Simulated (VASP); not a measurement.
# OH2 in VASP: single point with PBE+D3(BJ)

Aim: the single point of OH2 with PBE+D3(BJ).

Everything below comes from runs of VASP 6.6.1. Logs are shortened: lines on timing, memory, paths and dates and some standing lists are left out, and cuts for length are marked.

## 1. The cell of the first run

The cell holds a molecule in a box, 3 atoms: a = 8.639 Å, b = 8.639 Å, c = 23.221 Å, α = 90.00°, β = 90.00°, γ = 109.47°.

## 2. Single point, PBE+D3(BJ)

File INCAR:

```
PREC = Accurate ; ENCUT = 520
EDIFF = 1E-7 ; ISMEAR = 0
SIGMA = 0.1 ; LREAL = F
LASPH = T ; NELM = 60
ALGO = Normal ; ISIF = 2
LWAVE = F ; LCHARG = T
LDIPOL = T ; IDIPOL = 3
DIPOL = 0.5 0.5 0.632 ; GGA = PE
IVDW = 12 ; LELF = T
LVHAR = T ; LVACPOTAV = T
NBANDS = 11
```

File KPOINTS:

```
regular mesh
0
Gamma
  3 3 1
```

File POSCAR:

```
H2O
1.0
    8.6387373980      0.0000000000      0.0000000000
   -2.8795791327      8.1446797267      0.0000000000
    0.0000000000      0.0000000000     23.2210330327
O H
1 2
Direct
    0.3309026406      0.8419641099      0.6150030642
    0.3066665339      0.7478236251      0.6414104528
    0.3594629708      0.9424696971      0.6384803463
```

Potentials or basis: VASP PAW PBE potentials, release 64 (O, H).

The run is started by

```console
> cat potpaw_PBE.64/O/POTCAR potpaw_PBE.64/H/POTCAR > POTCAR
> mpirun -np 1 vasp_std > vasp.out
```

OUTCAR:

```text
PREC = Accurate
   ENCUT = 520
   EDIFF = 1E-7
   ISMEAR = 0
   LREAL = F
   LASPH = T
   NELM = 60
   ISIF = 2
   GGA = PE
   IVDW = 12
 IVDW          = 12

 ion  position               nearest neighbor table
   1  0.331  0.842  0.615-   2 0.98   3 0.98
   2  0.307  0.748  0.641-   1 0.98
   3  0.359  0.942  0.638-   1 0.98

  LATTYP: Found a base centered orthorhombic cell.
 ALAT       =     9.9751547244
 B/A-ratio  =     1.4142135624
 C/A-ratio  =     2.3278870027

  Lattice vectors:

 A1 = (   8.6387373980,   0.0000000000,   0.0000000000)
 A2 = (  -2.8795791327,   8.1446797267,   0.0000000000)
 A3 = (   0.0000000000,   0.0000000000,  23.2210330327)

Analysis of symmetry for initial positions (statically):
=====================================================================
 Subroutine PRICEL returns:
 Original cell was already a primitive cell.

 Routine SETGRP: Setting up the symmetry group for a
 base centered orthorhombic supercell.

 Subroutine GETGRP returns: Found  1 space group operations
 (whereof  1 operations were pure point group operations)
 out of a pool of  8 trial point group operations.

The static configuration has the point symmetry C_1 .

Analysis of symmetry for dynamics (positions and initial velocities):
=====================================================================
 Subroutine PRICEL returns:
 Original cell was already a primitive cell.

 Routine SETGRP: Setting up the symmetry group for a
 base centered orthorhombic supercell.

 Subroutine GETGRP returns: Found  1 space group operations
 (whereof  1 operations were pure point group operations)
 out of a pool of  8 trial point group operations.

The dynamic configuration has the point symmetry C_1 .

 Subroutine INISYM returns: Found  1 space group operations
 (whereof  1 operations are pure point group operations),
 and found     1 'primitive' translations

----------------------------------------------------------------------------------------

                                     Primitive cell

  volume of cell :    1633.8261

  direct lattice vectors                    reciprocal lattice vectors
     8.638737398  0.000000000  0.000000000     0.115757657  0.040926512  0.000000000
    -2.879579133  8.144679727  0.000000000     0.000000000  0.122779536  0.000000000
     0.000000000  0.000000000 23.221033033     0.000000000  0.000000000  0.043064406

  length of vectors
     8.638737398  8.638737398 23.221033033     0.122779536  0.122779536  0.043064406

[... 77 lines left out ...]
   ISMEAR =     0;   SIGMA  =   0.10  broadening in eV -4-tet -1-fermi 0-gaus
   EFERMI_NEDOS =   21; number of points for ismear=-14 and -15
   IALGO  =     38    algorithm
   IMIX   =      4    mixing-type and parameters
     AMIX     =   0.40;   BMIX     =  1.00
     AMIX_MAG =   1.60;   BMIX_MAG =  1.00
  volume/ion in A,a.u.               =     544.61      3675.20
  Fermi-wavevector in a.u.,A,eV,Ry     =   0.277995  0.525333  1.051471  0.077281
  Thomas-Fermi vector in A             =   1.124274
   LORBIT       =      0    0 simple, 1 ext, 2 COOP (PROOUT), +10 PAW based schemes
   GGA     = PE    functional components
   LHFCALC =     F    Hartree Fock is set to
   AEXX    =    0.0000 exact exchange contribution
   IVDW    =    12    specifies the selected vdW correction
   LEPSILON=     F    determine dielectric tensor
   LRPA    =     F    only Hartree local field effects (RPA)
 non-spin polarized calculation
 Gauss-broadening in eV      SIGMA  =   0.10
  energy-cutoff  :      520.00
  volume of cell :     1633.83
 maximum number of plane-waves:     44038
   NGX = 33   NGY = 33   NGZ = 87

 number of electron       7.9999996 magnetization

 dipolmoment           0.000000      0.000000     -0.360122 electrons x Angstroem

 Free energy of the ion-electron system (eV)
  ---------------------------------------------------
  ext. energy  EPLUGINS =         0.00000000
  ---------------------------------------------------
  free energy    TOTEN  =       -14.19955525 eV

  energy without entropy =      -14.19955525  energy(sigma->0) =      -14.19955525

 E-fermi :  -6.6355     XC(G=0):  -0.3460

 val. band max:       -7.1192401814   @ k =   0.0000   0.0000   0.0000
 cond. band min:      -1.1979633892   @ k =   0.0000   0.0000   0.0000
 fundamental gap:      5.9212767923
 Fermi energy:        -6.6355205066

 k-point     1 :       0.0000    0.0000    0.0000
  band No.  band energies     occupation
      1     -25.0539      2.00000
      2     -13.0829      2.00000
      3      -9.0341      2.00000
      4      -7.1192      2.00000
      5      -1.1980      0.00000
      6      -0.1735      0.00000
      7       0.3394      0.00000
      8       0.7788      0.00000
      9       0.8771      0.00000
     10       1.0217      0.00000
     11       1.3291      0.00000
[... 43 lines left out ...]
 k-point     5 :      -0.3333    0.3333    0.0000
  band No.  band energies     occupation
      1     -25.0539      2.00000
      2     -13.0830      2.00000
      3      -9.0340      2.00000
      4      -7.1195      2.00000
      5      -1.0127      0.00000
      6       0.1182      0.00000
      7       0.3520      0.00000
      8       0.6695      0.00000
      9       0.7788      0.00000
     10       1.0612      0.00000
     11       1.2292      0.00000

------------------------ aborting loop because EDIFF is reached ----------------------------------------

 vacuum level on the upper side and lower side of the slab       (xc-potential included)        -0.336         0.259

 Edisp (eV)   -0.00996

 E8    (eV) :    -0.0023

  FORCE on cell =-STRESS in cart. coord.  units (eV):
  Direction    XX          YY          ZZ          XY          YZ          ZX
  --------------------------------------------------------------------------------------
  -------------------------------------------------------------------------------------
  Total      -0.04727    -1.13722    -0.26416     0.06928     0.02378    -0.00485
  in kB      -0.04635    -1.11520    -0.25904     0.06794     0.02332    -0.00476
  external pressure =       -0.47 kB  Pullay stress =        0.00 kB

 VOLUME and BASIS-vectors are now :
 -----------------------------------------------------------------------------
  energy-cutoff  :      520.00
  volume of cell :     1633.83
      direct lattice vectors                 reciprocal lattice vectors
     8.638737398  0.000000000  0.000000000     0.115757657  0.040926512  0.000000000
    -2.879579133  8.144679727  0.000000000     0.000000000  0.122779536  0.000000000
     0.000000000  0.000000000 23.221033033     0.000000000  0.000000000  0.043064406

 POSITION                                       TOTAL-FORCE (eV/Angst)
 -----------------------------------------------------------------------------------
      0.43408      6.85753     14.28101         0.002644      0.039929      0.365467
      0.49579      6.09078     14.89421        -0.047450      0.671107     -0.202374
      0.39139      7.67611     14.82617         0.044805     -0.711036     -0.163094
 -----------------------------------------------------------------------------------
    total drift:                               -0.000815      0.000535     -0.000068

  FREE ENERGIE OF THE ION-ELECTRON SYSTEM (eV)
  ---------------------------------------------------
  free  energy   TOTEN  =       -14.2095191224 eV

  energy  without entropy=      -14.2095191224  energy(sigma->0) =      -14.20951912

 vacuum level on the upper side and lower side of the slab        -0.394         0.532
```

OSZICAR:

```text
N       E                     dE             d eps       ncg     rms          rms(c)
DAV:   1     0.547673977029E+02    0.54767E+02   -0.16935E+03   158   0.327E+02
DAV:   2    -0.731309579692E+01   -0.62080E+02   -0.56590E+02   186   0.900E+01
DAV:   3    -0.160639437325E+02   -0.87508E+01   -0.87458E+01   134   0.436E+01
[... 16 lines left out ...]
DAV:  20    -0.141995533570E+02   -0.47409E-05   -0.26837E-07   119   0.231E-03    0.223E-04
DAV:  21    -0.141995545689E+02   -0.12119E-05   -0.30711E-08   128   0.750E-04    0.480E-05
DAV:  22    -0.141995550378E+02   -0.46884E-06   -0.74213E-09   122   0.286E-04    0.201E-05
DAV:  23    -0.141995551814E+02   -0.14365E-06   -0.15982E-09   131   0.120E-04    0.171E-05
DAV:  24    -0.141995552456E+02   -0.64149E-07   -0.81559E-10   128   0.847E-05
   1 F= -.14209519E+02 E0= -.14209519E+02  d E =-.381702E-11
```

stdout:

```text
POSCAR found type information on POSCAR O H
 POSCAR found :  2 types and       3 ions
 scaLAPACK will be used
 LDA part: xc-table for (Slater+PW92), standard interpolation
 POSCAR, INCAR and KPOINTS ok, starting setup
 FFT: planning ... GRIDC
 FFT: planning ... GRID_SOFT
 FFT: planning ... GRID
 WAVECAR not read
 entering main loop
```

Run time: 6.6 min. Hardware: 1 thread of AMD EPYC 7R13 (Zen 3), shared host; peak memory 1.2 GiB.

Results:

- Free energy: -14.2095 eV
- Largest force: 0.731 eV/Å
- Gap between the frontier levels: 5.92 eV
- Dispersion energy per atom: -0.003 eV
- Ionisation potential of the upper face: 6.73 eV

Forces in eV/Å, atoms in the order of the input:
```
O    0.003  0.040  0.365
H   -0.047  0.671 -0.202
H    0.045 -0.711 -0.163
```
